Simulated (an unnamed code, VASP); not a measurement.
# Zn: VASP beside the unnamed code

Contents of INCAR:

```
SYSTEM = Zn
ALGO     = Normal         ! electronic algorithm
EDIFF    = 1E-7           ! SCF threshold, eV
EDIFFG   = -0.001         ! ionic threshold
ENCUT    = 500            ! plane-wave cutoff, eV
GGA      = PE             ! functional
GGA_COMPAT= .FALSE.      
IBRION   = 2              ! ionic algorithm
ISIF     = 3              ! what is computed and relaxed
ISMEAR   = -1             ! smearing method
LASPH    = .TRUE.         ! aspherical terms in the spheres
LCHARG   = .FALSE.        ! write CHGCAR
LREAL    = .FALSE.        ! projectors in reciprocal space
LWAVE    = .FALSE.        ! write WAVECAR
NELM     = 120            ! most SCF steps
NELMIN   = 4            
NSW      = 80             ! ionic steps
PREC     = Accurate       ! precision mode
SIGMA    = 0.15           ! smearing width, eV
```

The input KPOINTS:

```
k-points
0
G
  18 18 10
  0 0 0
```

POSCAR

```
Zn
1.0
    2.6350268501      0.0000000000      0.0000000000
   -1.3175134251      2.2820001918      0.0000000000
    0.0000000000      0.0000000000      5.0961452309
Zn
2
Direct
    0.3333333333      0.6666666667      0.2500000000
    0.6666666667      0.3333333333      0.7500000000
```

Input for the unnamed code:

```yaml
crystal:
  lattice:
    - [2.6350268501, 0.0, 0.0]
    - [-1.3175134251, 2.2820001918, 0.0]
    - [0.0, 0.0, 5.0961452309]
  atoms:
    - { symbol: Zn, position: [0.3333333333, 0.6666666667, 0.25] }
    - { symbol: Zn, position: [0.6666666667, 0.3333333333, 0.75] }
basis:
  ecutwfc: 420
kpoints:
  mp_grid: { grid: [18, 18, 10] }
hamiltonian:
  xc: pbe
  pseudopotentials: { kind: paw, paw: { folder: soft_1 } }
scf:
  occupations: { method: fermi_dirac, width: 0.15 }
output:
  forces: true
  stress: true
  eigenvalues: true
relax:
  adjacent_minimum: "off"
  f_tol: 0.001
  max_steps: 60
  cell: { stress_tol: 0.01 }
```

Alike in both runs: task relaxation of cell and atoms; functional PBE; k mesh 18 × 18 × 10; occupations fermi-dirac, width 0.15 eV; no spin polarisation.

```csv
,VASP,unnamed code
version,VASP 6.6.1,unnamed code
potentials or method,"VASP PAW PBE potentials, release 64 (Zn)","scalar-relativistic, plane waves, PAW"
plane-wave cutoff (eV),500,420
valence electrons in the cell,24,24
```

The unnamed code gave:

| Item | Value |
| --- | --- |
| gap on the k mesh at the Fermi level, each at its own relaxed structure (eV) | none |
| relaxed volume (Å³/atom) | 15.34 |
| relaxed length of the cell vector where the two differ most in proportion (Å) | 2.637 |

Which values does VASP return?

gap on the k mesh at the Fermi level, each at its own relaxed structure (eV): none; relaxed volume (Å³/atom): 15.39; relaxed length of the cell vector where the two differ most in proportion (Å): 2.642.

A gap of «none» marks a metal or a gap that the smearing closes.

Time and hardware:

|  | VASP | unnamed code |
| --- | --- | --- |
| wall time | not given | 8.2 s |
| run on | 1 core | 4 threads |
| processor | Intel Xeon 6975P-C (Granite Rapids) | Intel Xeon Platinum 8259CL (Skylake/Cascade Lake) |
| launch command | `mpirun -np 1 vasp_std > vasp.out` | `dft run input.yaml --threads 4 --pin off --max-ram 10240MiB --backend cpu --events-out ev --progress --plain --runs-dir out` |

Each time is that of a single run on a shared host, so it is rough. The unnamed code's time covers its whole relaxation, of 5 steps. The unnamed code was a development build. These times show the scale of the cost.
